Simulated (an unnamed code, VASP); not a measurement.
# Two plane-wave programs on MgO

INCAR

```
SYSTEM = MgO
PREC = Accurate
ENCUT = 520
EDIFF = 1E-6
ISMEAR = 0
SIGMA = 0.05
LREAL = .False.
LASPH = .True.
NELM = 80
ALGO = Normal
ISIF = 2
LWAVE = .False.
LCHARG = .False.
NBANDS = 26
```

The input KPOINTS:

```
Automatic mesh
0
Gamma
  6 6 6
  0 0 0
```

File POSCAR:

```
MgO
1.0
    4.1607146133      0.0000000000      0.0000000000
    0.0000000000     -4.1607146133      0.0000000000
    0.0000000000      0.0000000000     -4.1607146133
Mg O
4 4
Direct
   -0.0706985334      1.0706985334      1.0499914124
    0.5000000000      0.5000000000      1.0000000000
    0.5000000000      1.0000000000      0.5000000000
    0.0000000000      0.5000000000      0.5000000000
    0.5000000000      0.0000000000      0.0000000000
    0.0000000000      0.5000000000      0.0000000000
    0.0000000000      0.0000000000      0.5000000000
    0.5000000000      0.5000000000      0.5000000000
```

Input for the unnamed code:

```yaml
crystal:
  lattice:
    - [4.1607146133, 0.0, 0.0]
    - [0.0, -4.1607146133, 0.0]
    - [0.0, 0.0, -4.1607146133]
  atoms:
    - { symbol: Mg, position: [-0.0706985334, 1.0706985334, 1.0499914124] }
    - { symbol: Mg, position: [0.5, 0.5, 1.0] }
    - { symbol: Mg, position: [0.5, 1.0, 0.5] }
    - { symbol: Mg, position: [0.0, 0.5, 0.5] }
    - { symbol: O, position: [0.5, 0.0, 0.0] }
    - { symbol: O, position: [0.0, 0.5, 0.0] }
    - { symbol: O, position: [0.0, 0.0, 0.5] }
    - { symbol: O, position: [0.5, 0.5, 0.5] }
basis:
  ecutwfc: 420
kpoints:
  mp_grid: { grid: [6, 6, 6] }
hamiltonian:
  xc: lda
  pseudopotentials: { kind: paw, paw: { folder: soft_1 } }
scf:
  occupations: { method: gaussian, width: 0.05 }
output:
  forces: true
  stress: true
  eigenvalues: true
```

Alike in both runs: task single point; functional LDA; k mesh 6 × 6 × 6; occupations gaussian, width 0.05 eV; no spin polarisation.

```csv
,VASP,unnamed code
version,VASP 6.6.1,unnamed code
potentials or method,"VASP PAW LDA potentials, release 64 (Mg, O), cutoff 520 eV","scalar-relativistic, plane waves, PAW"
valence electrons in the cell,32,64
```

|  | VASP | unnamed code | unnamed code less VASP |
| --- | --- | --- | --- |
| gap on the k mesh at the Fermi level (eV) | 4.95 | 4.95 | +0.003 |
| least direct gap on the mesh (eV) | 4.95 | 4.95 | +0.003 |
| pressure (GPa) | 5.1 | 6.6 | +1.53 |
| traceless stress, the component that is largest in VASP (GPa) | -2.84 | -2.71 | +0.128 |
| rms of the force components (eV/Å) | 1.260 | 1.221 | -0.0382 |

LDA's correlation is that of Perdew and Zunger in VASP and of Perdew and Wang (1992) in the unnamed code. Atom by atom the forces differ by 0.040 eV/Å (rms over components). VASP's potentials hold 32 valence electrons a cell and the unnamed code's 64, so a difference there can come from the potentials and not from the codes.

How long it took:

|  | unnamed code | VASP |
| --- | --- | --- |
| wall time | 17 s | not given |
| run on | 2 threads | 1 core |
| processor | Arm Neoverse N1 | AMD EPYC 7571 |
| launch command | `dft run input.yaml --threads 2 --pin off --max-ram 4096MiB --backend cpu --events-out ev --progress --plain --runs-dir out` | `mpirun -np 1 vasp_std > vasp.out` |

Each time is that of a single run on a host shared with other jobs, which can slow it. A run may also have computed things that aren't shown. The unnamed code was a development build.
